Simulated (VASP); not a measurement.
Wanted: the native input for a VASP 6.6.1 run.

| Property | Result |
| --- | --- |
| Task | single point |
| Functional | r2SCAN |
| Potentials or basis | VASP PAW PBE potentials, release 64 (Ru_pv, Bi_d) |
| Cutoff | 550 eV |
| k mesh | 12 × 12 × 12 |
| Occupations | fermi-dirac, width 0.08 eV |
| Spin | no spin polarisation |
| Dipole correction | no |
| Further INCAR settings | ALGO = Normal; EDIFF = 1e-06; NBANDS = 22 |

BiRu (CsCl type):

```
Ru Bi
1.0
     3.22659    0.00000    0.00000
     0.00000    3.22659    0.00000
     0.00000    0.00000    3.22659
Ru Bi
1 1
Direct
  0.00000 0.00000 0.00000
  0.50000 0.50000 0.50000
```

One way to write it, as run:

POSCAR

```
BiRu
1.0
    3.2265912806      0.0000000000      0.0000000000
    0.0000000000      3.2265912806      0.0000000000
    0.0000000000      0.0000000000      3.2265912806
Ru Bi
1 1
Direct
    0.0000000000      0.0000000000      0.0000000000
    0.5000000000      0.5000000000      0.5000000000
```

INCAR.step1

```
PREC = Accurate
ENCUT = 550
ISMEAR = -1
SIGMA = 0.08
LREAL = F
LASPH = T
NELM = 120
NBANDS = 22
GGA = PE
ALGO = Normal
EDIFF = 1E-5
LWAVE = T
LCHARG = F
GGA_COMPAT = F
```

INCAR.step2

```
PREC = Accurate
ENCUT = 550
EDIFF = 1E-6
ISMEAR = -1
SIGMA = 0.08
LREAL = F
LASPH = T
NELM = 120
ALGO = Normal
ISIF = 2
LWAVE = F
LCHARG = F
METAGGA = R2SCAN
LMIXTAU = T
NBANDS = 22
ISTART = 1
GGA_COMPAT = F
```

KPOINTS

```
Automatic mesh
0
Gamma
  12 12 12
```

Potentials or basis: VASP PAW PBE potentials, release 64 (Ru_pv, Bi_d).

Launch:

```sh
$ cat potpaw_PBE.64/Ru_pv/POTCAR potpaw_PBE.64/Bi_d/POTCAR > POTCAR
$ cp INCAR.step1 INCAR
$ mpirun -np 1 vasp_std > vasp.out
$ cp INCAR.step2 INCAR
$ mpirun -np 1 vasp_std > vasp.out
```

It gave:

```yaml
Pressure: 26.1 GPa
Band_gap_on_the_k_mesh: zero (an odd number of electrons rules out a gap without spin polarisation)
```

Caveat: the cell stands under pressure; the PAW data sets were made with another functional, which shifts forces and pressure a little; spin-orbit coupling is left out, which moves the levels of the heavy elements.

Wall time 3 min on 1 thread of Intel Xeon 8481C (shared host), peak memory 0.22 GiB.
